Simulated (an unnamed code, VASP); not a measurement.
## ZnS in VASP and in the unnamed code

The input INCAR:

```
SYSTEM = ZnS
PREC     = Accurate       ! precision mode
ENCUT    = 600            ! plane-wave cutoff, eV
EDIFF    = 1E-6           ! SCF threshold, eV
ISMEAR   = -1             ! smearing method
SIGMA    = 0.08           ! smearing width, eV
LREAL    = .False.        ! projectors in reciprocal space
LASPH    = .True.         ! aspherical terms in the spheres
NELM     = 100            ! most SCF steps
ALGO     = Normal         ! electronic algorithm
ISIF     = 3              ! what is computed and relaxed
LWAVE    = .False.        ! write WAVECAR
LCHARG   = .False.        ! write CHGCAR
GGA      = PE             ! functional
IBRION   = 2              ! ionic algorithm
NSW      = 60             ! ionic steps
EDIFFG   = -0.005         ! ionic threshold
```

The input KPOINTS:

```
regular mesh
0
Gamma
  15 15 15
  0 0 0
```

The input POSCAR:

```
ZnS
1.0
    0.0000000000      2.3257586486      2.3257586486
    2.3257586486      0.0000000000      2.3257586486
    2.3257586486      2.3257586486      0.0000000000
Zn S
1 1
Direct
    0.0000000000      0.0000000000      0.0000000000
    0.5000000000      0.5000000000      0.5000000000
```

Input for the unnamed code:

```yaml
crystal:
  lattice:
    - [0.0, 2.3257586486, 2.3257586486]
    - [2.3257586486, 0.0, 2.3257586486]
    - [2.3257586486, 2.3257586486, 0.0]
  atoms:
    - { symbol: Zn, position: [0.0, 0.0, 0.0] }
    - { symbol: S, position: [0.5, 0.5, 0.5] }
kpoints:
  mp_grid: { grid: [15, 15, 15] }
scf:
  occupations: { method: fermi_dirac, width: 0.08 }
hamiltonian:
  xc: pbe
  pseudopotentials: { kind: paw }
output:
  forces: true
  stress: true
relax:
  f_tol: 0.005
  max_steps: 40
  cell: {}
```

Alike in both runs: task relaxation of cell and atoms; functional PBE; k mesh 15 × 15 × 15; occupations fermi-dirac, width 0.08 eV; no spin polarisation.

```csv
,VASP,unnamed code
version,VASP 6.6.1,unnamed code
potentials or method,"VASP PAW PBE potentials, release 64 (Zn, S)","PAW with the unnamed code's default frozen-core files, scalar-relativistic"
plane-wave cutoff (eV),600,420
valence electrons in the cell,18,18
```

The unnamed code gave:

- relaxed volume (Å³/atom): 16.62
- relaxed cell length with the largest relative difference (Å): 3.609

Task: Estimate VASP's values.

Result: Relaxed volume (Å³/atom): 16.64; relaxed cell length with the largest relative difference (Å): 3.610.

Noted on VASP's run: the volume moved by over 15 %.

Run times:

|  | VASP | unnamed code |
| --- | --- | --- |
| wall time | not given | 16 s |
| run on | 1 core | 1 thread |
| processor | Intel Xeon 6975P-C | Arm Neoverse V2 |
| launch command | `mpirun -np 1 vasp_std > vasp.out` | `dft run input.yaml --threads 1 --pin off --max-ram 3584MiB --backend cpu --events-out ev --progress --plain --runs-dir out` |

Each time is that of a single run on a shared host, so it is rough. The unnamed code's time covers its whole relaxation, of 8 steps. The unnamed code was a development build. These times show the scale of the cost.
